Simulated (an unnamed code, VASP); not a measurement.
One calculation of Si2W3, two programs

```
Si W
1.0
     6.63003    0.00000    0.00000
     0.00000    6.63003    0.00000
     0.00000    0.00000    3.31232
Si W
4 6
Direct
  0.13513 0.63513 0.00000
  0.86667 0.36667 0.00000
  0.63157 0.86310 0.00000
  0.36310 0.13157 0.00000
  0.50008 0.50034 0.00000
  0.00034 0.00008 0.00000
  0.65962 0.15962 0.50000
  0.34060 0.84060 0.50000
  0.15946 0.34044 0.50000
  0.84044 0.65946 0.50000
```

Change from the starting cell: mode 27 (401.4 1/cm) frozen in, largest displacement +0.025 Å.

Alike in both runs: task single point; functional PBE; k mesh 6 × 6 × 12; occupations gaussian, width 0.15 eV; no spin polarisation.

|  | VASP | unnamed code |
| --- | --- | --- |
| version | VASP 6.6.1 | unnamed code |
| potentials or method | VASP PAW PBE potentials, release 64 (Si, W_sv) | scalar-relativistic, plane waves, PAW |
| plane-wave cutoff (eV) | 520 | 420 |
| valence electrons in the cell | 100 | 100 |

```csv
,VASP,unnamed code,unnamed code less VASP
gap on the k mesh at the Fermi level (eV),none,none,-
pressure (GPa),0.2,0.0,-0.19
"traceless stress, the component that is largest in VASP (GPa)",0.16,0.12,-0.033
rms of the force components (eV/Å),0.135,0.135,-0.0001
```

Atom by atom the forces differ by 0.004 eV/Å (rms over components). A gap of «none» marks a metal or a gap that the smearing closes.

Neither program's run includes spin-orbit coupling.

Cost of the runs:

|  | VASP | unnamed code |
| --- | --- | --- |
| wall time | not given | 58 s |
| run on | 1 core | 2 threads |
| processor | AMD EPYC 9R45 (Zen 5) | Intel Xeon at 2.5 GHz (Skylake/Cascade Lake) |
| launch command | `mpirun -np 1 vasp_std > vasp.out` | `dft run input.yaml --threads 2 --pin off --max-ram 5120MiB --backend cpu --events-out ev --progress --plain --runs-dir out` |

Each time is that of a single run on a host shared with other jobs, which can slow it. A time includes anything else that the run computed. The unnamed code was a development build. These times show the scale of the cost.
